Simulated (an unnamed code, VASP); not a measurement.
**TiC: VASP beside the unnamed code**

The input INCAR:

```
ALGO = Normal
EDIFF = 1E-6
EDIFFG = -0.01
ENCUT = 600
GGA = CA
IBRION = 2
ISIF = 3
ISMEAR = -1
LASPH = True
LCHARG = False
LREAL = False
LWAVE = False
NELM = 60
NSW = 80
PREC = Accurate
SIGMA = 0.1
```

File KPOINTS:

```
k-points
0
Gamma
  13 13 13
```

File POSCAR:

```
TiC
1.0
    0.0000000000      2.1593000000      2.1593000000
    2.1593000000      0.0000000000      2.1593000000
    2.1593000000      2.1593000000      0.0000000000
Ti C
1 1
Direct
    0.0000000000      0.0000000000      0.0000000000
    0.5000000000      0.5000000000      0.5000000000
```

Input for the unnamed code:

```yaml
crystal:
  lattice:
    - [0.0, 2.1593, 2.1593]
    - [2.1593, 0.0, 2.1593]
    - [2.1593, 2.1593, 0.0]
  atoms:
    - { symbol: Ti, position: [0.0, 0.0, 0.0] }
    - { symbol: C, position: [0.5, 0.5, 0.5] }
  symmetry: { tolerance: 0.0003 }
hamiltonian:
  xc: lda
  pseudopotentials: { kind: paw, paw: { folder: soft_1 } }
basis:
  ecutwfc: 420
magnetization:
  spin_polarized: false
scf:
  occupations: { method: fermi_dirac, width: 0.1 }
kpoints:
  mp_grid: { grid: [13, 13, 13], shift: [0, 0, 0] }
output:
  forces: true
  stress: true
  eigenvalues: true
relax:
  max_steps: 60
  cell: {}
```

Alike in both runs: task relaxation of cell and atoms; functional LDA; k mesh 13 × 13 × 13; occupations fermi-dirac, width 0.1 eV; no spin polarisation.

|  | VASP | unnamed code |
| --- | --- | --- |
| version | VASP 6.6.1 | unnamed code |
| potentials or method | VASP PAW LDA potentials, release 64 (Ti_sv, C) | PAW plane waves |
| plane-wave cutoff (eV) | 600 | 420 |
| valence electrons in the cell | 16 | 16 |

The unnamed code gave:

```
gap on the k mesh at the Fermi level, each at its own relaxed structure (eV)  : none
relaxed volume (Å³/atom)                                                      : 9.67
relaxed length of the cell vector where the two differ most in proportion (Å) : 3.013
```

Q: Estimate VASP's values.

A: gap on the k mesh at the Fermi level, each at its own relaxed structure (eV): none; relaxed volume (Å³/atom): 9.69; relaxed length of the cell vector where the two differ most in proportion (Å): 3.016.

The unnamed code warns that its potentials were made for another functional, while VASP's fit it. LDA's correlation is that of Perdew and Zunger in VASP and of Perdew and Wang (1992) in the unnamed code. A gap of «none» marks a metal or a gap that the smearing closes.

Cost of the runs:

|  | VASP | unnamed code |
| --- | --- | --- |
| wall time | not given | 6.5 s |
| run on | 1 core | 2 threads |
| processor | Intel Xeon 6975P-C (Granite Rapids) | Arm Neoverse V1 |
| launch command | `mpirun -np 1 vasp_std > vasp.out` | `dft run input.yaml --threads 2 --pin off --max-ram 5632MiB --backend cpu --events-out ev --progress --plain --runs-dir out` |

Each time is that of a single run on a host shared with other jobs, which can slow it. The unnamed code's time covers its whole relaxation, of 7 steps. The unnamed code was a development build.
